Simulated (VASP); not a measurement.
A run of VASP 6.6.1:

File INCAR:

```
SYSTEM = NaHf7O16
PREC = Accurate
ENCUT = 520
EDIFF = 1E-6
ISMEAR = 0
SIGMA = 0.01
LREAL = .False.
LASPH = .True.
NELM = 120
ALGO = Normal
ISIF = 2
LWAVE = .False.
LCHARG = .False.
GGA = PE
NBANDS = 104
NELECT = 176.0
GGA_COMPAT = .False.
```

The input KPOINTS:

```
Automatic mesh
0
Gamma
  1 1 1
  0.25 0.25 0.25
```

Contents of POSCAR:

```
NaHf7O16
1.0
   -0.8929106200      5.2124939800      5.2775973300
    4.2687115500      0.0000000000      5.2725637200
    5.1616221700      5.2124939800     -0.0050336100
Hf Na O
7 1 16
Direct
    0.4441901375      0.2626159660      0.0149610710
    0.9333544705      0.7697795199      0.5100229759
    0.0168901761      0.7757674236      0.9389330722
    0.5072370662      0.2891525126      0.4482280624
    0.0573611095      0.2394319346      0.4862025002
    0.5552002279      0.7300775126      0.9808928417
    0.9880645618      0.2223656804      0.0532941113
    0.4797333575      0.7285279032      0.5469176613
    0.1035512936      0.8613278545      0.6129122890
    0.6560433556      0.3292878760      0.0818589679
    0.0993262921      0.4168624937      0.1335167660
    0.6166552303      0.9299460800      0.6423154794
    0.3507502691      0.6491782925      0.9240228507
    0.8677297342      0.1629760766      0.3818472188
    0.3869683949      0.1202236584      0.3540151204
    0.8985767121      0.5792523331      0.8629604030
    0.3004301995      0.0185230599      0.0604966784
    0.8199431137      0.5201288136      0.5472436862
    0.0645523892      0.1153987548      0.8003214578
    0.5649079944      0.5981008399      0.2798488293
    0.1974012093      0.4845661323      0.4567551766
    0.7008099342      0.9676568823      0.9602365811
    0.4358628313      0.3568979750      0.7145686494
    0.9516397337      0.8795996888      0.1940491725
```

Potentials or basis: VASP PAW PBE potentials, release 64 (Hf_pv, Na_pv, O).

Launch:

```bash
$ cat potpaw_PBE.64/Hf_pv/POTCAR potpaw_PBE.64/Na_pv/POTCAR potpaw_PBE.64/O/POTCAR > POTCAR
$ mpirun -np 1 vasp_std > vasp.out
```

Hardware: 1 thread of Intel(R) Xeon(R) Processor (Emerald Rapids) (shared host).

Question: How long does it take, and how much memory?

Answer: Wall time 120 s on 1 thread of Intel(R) Xeon(R) Processor (Emerald Rapids), on a shared host, peak memory 0.41 GiB. Counts: scf iterations 16, k points 2.
